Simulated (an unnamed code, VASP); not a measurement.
**Al: VASP beside the unnamed code**

The input INCAR:

```
SYSTEM = Al
PREC = Accurate ; ENCUT = 520
EDIFF = 1E-6 ; ISMEAR = 1
SIGMA = 0.3 ; LREAL = .FALSE.
LASPH = .TRUE. ; NELM = 80
ALGO = Normal ; ISIF = 2
LWAVE = .FALSE. ; LCHARG = .TRUE.
LELF = .TRUE. ; LVHAR = .TRUE.
NBANDS = 8
```

File KPOINTS:

```
Automatic mesh
0
G
  14 14 14
  0 0 0
```

POSCAR

```
Al
1.0
    0.0000000000      1.9916090303      1.9916090303
    1.9916090303      0.0000000000      1.9916090303
    1.9916090303      1.9916090303      0.0000000000
Al
1
Direct
    0.0000000000      0.0000000000      0.0000000000
```

Input for the unnamed code:

```yaml
crystal:
  lattice:
    - [0.0, 1.9916090303, 1.9916090303]
    - [1.9916090303, 0.0, 1.9916090303]
    - [1.9916090303, 1.9916090303, 0.0]
  atoms:
    - { symbol: Al, position: [0.0, 0.0, 0.0] }
hamiltonian:
  xc: lda
  pseudopotentials:
    kind: paw
    paw:
      Al: "pseudopotentials/Al.paw"
basis:
  ecutwfc: 420
  fft_grid_basis: typed
kpoints:
  mp_grid: { grid: [14, 14, 14], shift: [0, 0, 0] }
magnetization:
  spin_polarized: false
scf:
  occupations: { method: methfessel_paxton, width: 0.3 }
  lower_state_search: "off"
output:
  stress: true
```

Alike in both runs: task single point; functional LDA; k mesh 14 × 14 × 14; occupations methfessel-paxton of order 1, width 0.3 eV; no spin polarisation.

|  | VASP | unnamed code |
| --- | --- | --- |
| version | VASP 6.6.1 | unnamed code |
| potentials or method | VASP PAW LDA potentials, release 64 (Al), cutoff 520 eV | plane waves (420 eV) with PAW, scalar-relativistic |
| valence electrons in the cell | 3 | 3 |

VASP gave:

```
pressure (GPa) : -0.1
```

Question: What did the unnamed code give for the same quantities?

Answer: Pressure (GPa): -0.2.

LDA's correlation is that of Perdew and Zunger in VASP and of Perdew and Wang (1992) in the unnamed code.

Time and hardware:

|  | VASP | unnamed code |
| --- | --- | --- |
| wall time | not given | 0.49 s |
| run on | 1 core | 2 threads |
| processor | AMD EPYC 9R45 (Zen 5) | Arm Neoverse V1 |
| launch command | `mpirun -np 1 vasp_std > vasp.out` | `dft run input.yaml --threads 2 --pin off --max-ram 5120MiB --backend cpu --events-out ev --progress --plain --runs-dir out` |

Each time is that of a single run on a shared host, so it is rough. A time includes anything else that the run computed. The unnamed code was a development build. These times show the scale of the cost.
